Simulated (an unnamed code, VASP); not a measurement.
# BN in VASP and in the unnamed code

```xyz
2
Lattice="2.5050 0.0000 0.0000 -1.2525 2.1694 0.0000 0.0000 0.0000 28.0000" Properties=species:S:1:pos:R:3 pbc="T T T"
B     0.0000    1.4463   14.2855
N     1.2525    0.7231   13.7145
```

Alike in both runs: task single point; functional r2SCAN; k mesh 12 × 12 × 1; occupations gaussian, width 0.02 eV; no spin polarisation.

```csv
,VASP,unnamed code
version,VASP 6.6.1,unnamed code
potentials or method,"VASP PAW PBE potentials, release 64 (B, N), cutoff 580 eV","scalar-relativistic, plane waves, PAW"
valence electrons in the cell,8,8
```

```tsv
	VASP	unnamed code	unnamed code less VASP
gap on the k mesh at the Fermi level (eV)	1.67	1.66	-0.007
least direct gap on the mesh (eV)	1.67	1.66	-0.007
rms of the force components (eV/Å)	5.031	5.048	+0.0176
```

VASP's potentials were made for PBE, not for r2SCAN. Atom by atom the forces differ by 0.018 eV/Å (rms over components). The functional is the same, so the differences come from potentials, cutoffs and numerics.

Time and hardware:

- unnamed code: 2.9 s of wall time on 4 threads of an Arm Neoverse V1, started by `dft run input.yaml --threads 4 --pin off --max-ram 12288MiB --backend cpu --events-out ev --progress --plain --runs-dir out`.

Each run was timed once on a host shared with other jobs, which can slow it. A run may also have computed things that aren't shown. The unnamed code was a development build.
